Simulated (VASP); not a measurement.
Input of a VASP 6.6.1 run:

Contents of INCAR:

```
SYSTEM = NaTmI4
ALGO = Normal
EDIFF = 1E-6
ENCUT = 500
GGA = PE
GGA_COMPAT = .FALSE.
ISIF = 2
ISMEAR = 0
LASPH = .TRUE.
LCHARG = .FALSE.
LMAXMIX = 6
LREAL = .FALSE.
LWAVE = .FALSE.
NBANDS = 31
NELM = 200
PREC = Accurate
SIGMA = 0.1
```

File KPOINTS:

```
k-points
0
G
  3 3 4
  0 0 0
```

The input POSCAR:

```
NaTmI4
1.0
    6.2066901600      0.0000000000      0.0000000000
   -3.1033450800      5.3751513500      0.0000000000
    0.0000000000      0.0000000000      7.3761553400
Na Tm I
1 1 4
Direct
    0.0000000000      0.0000000000      0.5000000000
    0.0000000000      0.0000000000      0.0000000000
    0.3333333300      0.6666666700      0.0000000000
    0.6666666700      0.3333333300      0.0000000000
    0.3333333300      0.6666666700      0.5000000000
    0.6666666700      0.3333333300      0.5000000000
```

Potentials or basis: VASP PAW PBE potentials, release 64 (Na_pv, Tm_3, I), 4f in core.

Command:

```sh
$ cat potpaw_PBE.64/Na_pv/POTCAR potpaw_PBE.64/Tm_3/POTCAR potpaw_PBE.64/I/POTCAR > POTCAR
$ mpirun -np 1 vasp_std > vasp.out
```

Q: Estimate the band gap on the k mesh.

A: Zero (bands 22 and 23 overlap by 0.47 eV).

Q: Estimate the pressure.

A: -1.5 GPa.

Stress tensor (GPa, compression positive):
```
-4.08  0.00  0.00
 0.00 -4.08  0.00
 0.00  0.00  3.73
```

Caveat: the k points lie up to 0.39 Å⁻¹ apart; spin-orbit coupling is left out, which moves the levels of the heavy elements; the 4f electrons are frozen in the core, so they carry no moment and show no levels; the run has no spin polarisation. Spin polarisation is off, so any magnetic state and its effect on volume and gap are missing.

Run time: the PBE single point behind this (6 atoms in its input) needed 88 s (wall time) on one MPI rank of Intel Xeon Platinum 8488C (Sapphire Rapids). The host was shared with other jobs, which can slow a run.
